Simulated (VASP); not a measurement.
# LiTaO3 (R3c) in VASP: single point with PBE

Aim: the single point of LiTaO3 with PBE.

Program: VASP 6.6.1. These are calculated values, not measurements. Logs are shortened: lines on timing, memory, paths and dates and some standing lists are left out, and cuts for length are marked.

### Step 1. The cell of the first run

It takes space group R3c (No. 161, trigonal). Conventional cell: a = 5.191 Å, b = 5.191 Å, c = 13.921 Å, α = 90.00°, β = 90.00°, γ = 120.00°. Within 2.7 Å of Li (site symmetry 3) lie 6 O at 2.07 to 2.31 Å. Ta (site symmetry 3) has 6 O at 1.92 to 2.09 Å within 2.6 Å. O (site symmetry 1) has 2 Ta at 1.92 to 2.09 Å and 2 Li at 2.07 to 2.31 Å within 2.6 Å.

### Step 2. Single point, PBE

INCAR reads:

```
PREC = Accurate
ENCUT = 880
EDIFF = 1E-6
ISMEAR = 0
SIGMA = 0.02
LREAL = F
LASPH = T
NELM = 120
ALGO = Normal
ISIF = 2
LWAVE = F
LCHARG = T
GGA = PE
LELF = T
LVHAR = T
NBANDS = 45
GGA_COMPAT = F
```

KPOINTS reads:

```
regular mesh
0
Gamma
  6 6 6
```

POSCAR reads:

```
LiTaO3
1.0
    2.5954004662      1.4984551578      4.6404812906
   -2.5954004662      1.4984551578      4.6404812906
    0.0000000000     -2.9969103157      4.6404812905
Li Ta O
2 2 6
Direct
    0.2817513901      0.2817513901      0.2817513901
    0.7817513901      0.7817513901      0.7817513901
    0.9997629825      0.9997629825      0.9997629825
    0.4997629825      0.4997629825      0.4997629825
    0.8620890432      0.6183048390      0.2262907304
    0.3620890432      0.7262907304      0.1183048390
    0.7262907304      0.1183048390      0.3620890432
    0.1183048390      0.3620890432      0.7262907304
    0.2262907304      0.8620890432      0.6183048390
    0.6183048390      0.2262907304      0.8620890432
```

Potentials or basis: VASP PAW PBE potentials, release 64 (Li_sv, Ta_sv_GW, O).

On the command line:

```bash
> cat potpaw_PBE.64/Li_sv/POTCAR potpaw_PBE.64/Ta_sv_GW/POTCAR potpaw_PBE.64/O/POTCAR > POTCAR
> mpirun -np 1 vasp_std > vasp.out
```

OUTCAR:

```text
PREC = Accurate
   ENCUT = 880
   EDIFF = 1E-6
   ISMEAR = 0
   LREAL = F
   LASPH = T
   NELM = 120
   ISIF = 2
   GGA = PE

 ion  position               nearest neighbor table
   1  0.282  0.282  0.282-   5 2.07  10 2.07   9 2.07
   2  0.782  0.782  0.782-   8 2.07   7 2.07   6 2.07
   3  1.000  1.000  1.000-   6 1.92   7 1.92   8 1.92   9 2.09  10 2.09   5 2.09
   4  0.500  0.500  0.500-   9 1.92  10 1.92   5 1.92   6 2.09   7 2.09   8 2.09
   5  0.862  0.618  0.226-   4 1.92   1 2.07   3 2.09
   6  0.362  0.726  0.118-   3 1.92   2 2.07   4 2.09
   7  0.726  0.118  0.362-   3 1.92   2 2.07   4 2.09
   8  0.118  0.362  0.726-   3 1.92   2 2.07   4 2.09
   9  0.226  0.862  0.618-   4 1.92   1 2.07   3 2.09
  10  0.618  0.226  0.862-   4 1.92   1 2.07   3 2.09

  LATTYP: Found a trigonal (rhomboedric) cell.
 ALAT       =     5.5240870783
 COS(alpha) =     0.5585132027

  Lattice vectors:

 A1 = (   2.5954004662,   1.4984551578,   4.6404812906)
 A2 = (  -2.5954004662,   1.4984551578,   4.6404812906)
 A3 = (   0.0000000000,  -2.9969103157,   4.6404812905)

Analysis of symmetry for initial positions (statically):
=====================================================================
 Subroutine PRICEL returns:
 Original cell was already a primitive cell.

 Routine SETGRP: Setting up the symmetry group for a
 trigonal (rhombohedral) supercell.

 Subroutine GETGRP returns: Found  6 space group operations
 (whereof  3 operations were pure point group operations)
 out of a pool of 12 trial point group operations.

The static configuration has the point symmetry C_3 .
 The point group associated with its full space group is C_3v.

Analysis of symmetry for dynamics (positions and initial velocities):
=====================================================================
 Subroutine PRICEL returns:
 Original cell was already a primitive cell.

 Routine SETGRP: Setting up the symmetry group for a
 trigonal (rhombohedral) supercell.

 Subroutine GETGRP returns: Found  6 space group operations
 (whereof  3 operations were pure point group operations)
 out of a pool of 12 trial point group operations.

The dynamic configuration has the point symmetry C_3 .
 The point group associated with its full space group is C_3v.

 Subroutine INISYM returns: Found  6 space group operations
 (whereof  3 operations are pure point group operations),
 and found     1 'primitive' translations

----------------------------------------------------------------------------------------

                                     Primitive cell

  volume of cell :     108.2835

  direct lattice vectors                    reciprocal lattice vectors
     2.595400466  1.498455158  4.640481291     0.192648497  0.111225662  0.071831630
    -2.595400466  1.498455158  4.640481291    -0.192648497  0.111225662  0.071831630
     0.000000000 -2.996910316  4.640481291     0.000000000 -0.222451324  0.071831630

  length of vectors
     5.524087078  5.524087078  5.524087078     0.233761362  0.233761362  0.233761362

  position of ions in fractional coordinates (direct lattice)
     0.281751390  0.281751390  0.281751390
     0.781751390  0.781751390  0.781751390
     0.999762983  0.999762983  0.999762983
     0.499762983  0.499762983  0.499762983
     0.862089043  0.618304839  0.226290730
     0.362089043  0.726290730  0.118304839
     0.726290730  0.118304839  0.362089043
     0.118304839  0.362089043  0.726290730
     0.226290730  0.862089043  0.618304839
     0.618304839  0.226290730  0.862089043

  ion indices of the primitive-cell ions
   primitive index   ion index
                 1           1
                 2           2
                 3           3
                 4           4
                 5           5
                 6           6
                 7           7
                 8           8
                 9           9
                10          10

----------------------------------------------------------------------------------------

 KPOINTS: regular mesh

Automatic generation of k-mesh.
 Grid dimensions read from file:
 generate k-points for:    6    6    6

 Generating k-lattice:

  Cartesian coordinates                     Fractional coordinates (reciprocal lattice)
     0.032108083  0.018537610  0.011971938     0.166666667  0.000000000  0.000000000
    -0.032108083  0.018537610  0.011971938     0.000000000  0.166666667  0.000000000
     0.000000000 -0.037075221  0.011971938     0.000000000  0.000000000  0.166666667

  Length of vectors
     0.038960227  0.038960227  0.038960227

  Shift w.r.t. Gamma in fractional coordinates (k-lattice)
     0.000000000  0.000000000  0.000000000

 Subroutine IBZKPT returns following result:
 ===========================================

 Found     32 irreducible k-points:

 Following reciprocal coordinates:
            Coordinates               Weight
  0.000000  0.000000  0.000000      1.000000
  0.166667 -0.000000 -0.000000      6.000000
  0.333333 -0.000000 -0.000000      6.000000
  0.500000 -0.000000  0.000000      3.000000
  0.166667  0.166667 -0.000000      6.000000
  0.333333  0.166667  0.000000     12.000000
[... 16 lines left out ...]
  0.500000  0.500000  0.166667      6.000000
 -0.333333  0.500000  0.166667     12.000000
 [... further k-points ...]
   k-points           NKPTS =     32   k-points in BZ     NKDIM =     32   number of bands    NBANDS=     45
   number of dos      NEDOS =    301   number of ions     NIONS =     10
   total plane-waves  NPLWV = 157464
   dimension x,y,z NGX =    54 NGY =   54 NGZ =   54
   dimension x,y,z NGXF=   108 NGYF=  108 NGZF=  108
   ions per type =               2   2   6
   NGX,Y,Z   is equivalent  to a cutoff of  16.25, 16.25, 16.25 a.u.
   NGXF,Y,Z  is equivalent  to a cutoff of  32.50, 32.50, 32.50 a.u.
 SYSTEM =  unknown system
   PREC   = accura    normal or accurate (medium, high low for compatibility)
   ISTART =      0    job   : 0-new  1-cont  2-samecut
   ICHARG =      2    charge: 1-file 2-atom 10-const
   ISPIN  =      1    spin polarized calculation?
   LNONCOLLINEAR =      F non collinear calculations
   LSORBIT =      F    spin-orbit coupling
   LASPH  =      T    aspherical Exc in radial PAW
   ENCUT  =  880.0 eV  64.68 Ry    8.04 a.u.  13.36 13.36 13.36*2*pi/ulx,y,z
   NELM   =    120;   NELMIN=  2; NELMDL= -5     # of ELM steps
   EDIFF  = 0.1E-05   stopping-criterion for ELM
   LREAL  =      F    real-space projection
   EDIFFG = 0.1E-04   stopping-criterion for IOM
   NSW    =      0    number of steps for IOM
   IBRION =     -1    ionic relax: 0-MD 1-quasi-New 2-CG
   NFREE  =      0    steps in history (QN), initial steepest desc. (CG)
   ISIF   =      2    stress and relaxation
   ISYM   =      2    0-nonsym 1-usesym 2-fastsym
   POTIM  = 0.5000    time-step for ionic-motion
   TEBEG  =    0.0;   TEEND  =   0.0 temperature during run
   PSTRESS=    0.0 pullay stress
   NELECT =      68.0000    total number of electrons
   NUPDOWN=      -1.0000    fix difference up-down
   EMIN   =  10.00;   EMAX   =-10.00  energy-range for DOS
   EFERMI =   0.00;   METHOD = LEGACY
   ISMEAR =     0;   SIGMA  =   0.02  broadening in eV -4-tet -1-fermi 0-gaus
   EFERMI_NEDOS =   21; number of points for ismear=-14 and -15
   IALGO  =     38    algorithm
   IMIX   =      4    mixing-type and parameters
     AMIX     =   0.40;   BMIX     =  1.00
     AMIX_MAG =   1.60;   BMIX_MAG =  1.00
  volume/ion in A,a.u.               =      10.83        73.07
  Fermi-wavevector in a.u.,A,eV,Ry     =   1.401921  2.649247 26.740668  1.965384
  Thomas-Fermi vector in A             =   2.524735
   LORBIT       =      0    0 simple, 1 ext, 2 COOP (PROOUT), +10 PAW based schemes
   GGA     = PE    functional components
   LHFCALC =     F    Hartree Fock is set to
   AEXX    =    0.0000 exact exchange contribution
   IVDW    =     0    specifies the selected vdW correction
   LEPSILON=     F    determine dielectric tensor
   LRPA    =     F    only Hartree local field effects (RPA)
 non-spin polarized calculation
 Gauss-broadening in eV      SIGMA  =   0.02
  energy-cutoff  :      880.00
  volume of cell :      108.28
 maximum number of plane-waves:      6485
 NGX is ok and might be reduce to    54
   NGX = 27   NGY = 27   NGZ = 27

 number of electron      68.0000003 magnetization

 Free energy of the ion-electron system (eV)
  ---------------------------------------------------
  ext. energy  EPLUGINS =         0.00000000
  ---------------------------------------------------
  free energy    TOTEN  =       -89.56090041 eV

  energy without entropy =      -89.56090041  energy(sigma->0) =      -89.56090041

 E-fermi :   3.3433     XC(G=0): -10.8703

 val. band max:        3.2478366096   @ k =   0.1667   0.1667   0.1667
 cond. band min:       7.0380301396   @ k =   0.0000   0.0000   0.0000
 fundamental gap:      3.7901935300
 Fermi energy:         3.3433465828

 k-point     1 :       0.0000    0.0000    0.0000
  band No.  band energies     occupation
      1     -63.8686      2.00000
      2     -63.8645      2.00000
      3     -39.4813      2.00000
      4     -39.4790      2.00000
      5     -30.4232      2.00000
      6     -30.4232      2.00000
[... 37 lines left out ...]
     44      13.5241      0.00000
     45      14.5127      0.00000

 k-point     2 :       0.1667   -0.0000   -0.0000
  band No.  band energies     occupation
      1     -63.8683      2.00000
      2     -63.8648      2.00000
      3     -39.4812      2.00000
      4     -39.4792      2.00000
      5     -30.4172      2.00000
      6     -30.4166      2.00000
[... 37 lines left out ...]
     44      13.7800      0.00000
     45      14.3743      0.00000

 k-point     3 :       0.3333   -0.0000   -0.0000
  band No.  band energies     occupation
      1     -63.8675      2.00000
      2     -63.8655      2.00000
      3     -39.4808      2.00000
      4     -39.4796      2.00000
      5     -30.3999      2.00000
      6     -30.3982      2.00000
[... 37 lines left out ...]
     44      13.8682      0.00000
     45      14.0051      0.00000

 k-point     4 :       0.5000   -0.0000    0.0000
  band No.  band energies     occupation
      1     -63.8665      2.00000
      2     -63.8665      2.00000
      3     -39.4802      2.00000
      4     -39.4802      2.00000
      5     -30.3748      2.00000
      6     -30.3748      2.00000
[... 901 lines left out ...]
     44      13.3533      0.00000
     45      13.6814      0.00000

 k-point    23 :       0.5000    0.5000    0.1667
  band No.  band energies     occupation
      1     -63.8671      2.00000
      2     -63.8660      2.00000
      3     -39.4806      2.00000
      4     -39.4799      2.00000
      5     -30.4223      2.00000
      6     -30.4194      2.00000
[... 37 lines left out ...]
     44      13.3212      0.00000
     45      13.5568      0.00000

 k-point    24 :      -0.3333    0.5000    0.1667
  band No.  band energies     occupation
      1     -63.8669      2.00000
      2     -63.8662      2.00000
      3     -39.4804      2.00000
      4     -39.4800      2.00000
      5     -30.4270      2.00000
      6     -30.4252      2.00000
[... 37 lines left out ...]
     44      13.2477      0.00000
     45      13.8141      0.00000

 [... further k-points ...]
[... 5 lines left out ...]
  --------------------------------------------------------------------------------------
  -------------------------------------------------------------------------------------
  Total        0.2251035      0.2251035      0.1544284      0.0000000      0.0000000      0.0000000
  in kB        3.3306615      3.3306615      2.2849436      0.0000000      0.0000000      0.0000000
  external PRESSURE =       2.9820889 kB  Pullay stress =       0.0000000 kB

 VOLUME and BASIS-vectors are now :
 -----------------------------------------------------------------------------
  energy-cutoff  :      880.00
  volume of cell :      108.28
      direct lattice vectors                 reciprocal lattice vectors
     2.595400466  1.498455158  4.640481291     0.192648497  0.111225662  0.071831630
    -2.595400466  1.498455158  4.640481291    -0.192648497  0.111225662  0.071831630
     0.000000000 -2.996910316  4.640481291     0.000000000 -0.222451324  0.071831630

 POSITION                                       TOTAL-FORCE (eV/Angst)
 -----------------------------------------------------------------------------------
      0.00000     -0.00000      3.92239         0.000000     -0.000000      0.002912
      0.00000     -0.00000     10.88311         0.000000     -0.000000      0.002912
      0.00000     -0.00000     13.91814         0.000000      0.000000     -0.068072
      0.00000     -0.00000      6.95742         0.000000      0.000000     -0.068072
      0.63272      1.54013      7.91984         0.017560      0.035652      0.021720
     -0.94525      1.27634      5.59960         0.039656     -0.002619      0.021720
      1.57797      0.18044      5.59960        -0.022096     -0.033033      0.021720
     -0.63272     -1.45678      5.59960        -0.017560      0.035652      0.021720
     -1.65015     -0.22212      7.91984        -0.039656     -0.002619      0.021720
      1.01743     -1.31801      7.91984         0.022096     -0.033033      0.021720
 -----------------------------------------------------------------------------------
    total drift:                               -0.000000     -0.000000      0.000027

  FREE ENERGIE OF THE ION-ELECTRON SYSTEM (eV)
  ---------------------------------------------------
  free  energy   TOTEN  =       -89.5609004147 eV

  energy  without entropy=      -89.5609004147  energy(sigma->0) =      -89.56090041
```

It took 8.4 min on 1 thread of Intel Xeon 6975P-C (Granite Rapids), shared host; peak memory 0.55 GiB.

Results:

| Item | Value |
| --- | --- |
| Free energy | -89.5609 eV |
| Pressure | 0.3 GPa |
| Largest force | 0.068 eV/Å |
| Band gap on the k mesh | 3.79 eV (least direct gap 3.81 eV) |

Forces on the atoms (eV/Å):
```
Li   0.000  0.000  0.003
Li   0.000  0.000  0.003
Ta   0.000  0.000 -0.068
Ta   0.000  0.000 -0.068
O    0.018  0.036  0.022
O    0.040 -0.003  0.022
O   -0.022 -0.033  0.022
O   -0.018  0.036  0.022
O   -0.040 -0.003  0.022
O    0.022 -0.033  0.022
```

Caveat: spin-orbit coupling is left out, which moves the levels of the heavy elements. A k mesh can miss the band edges.
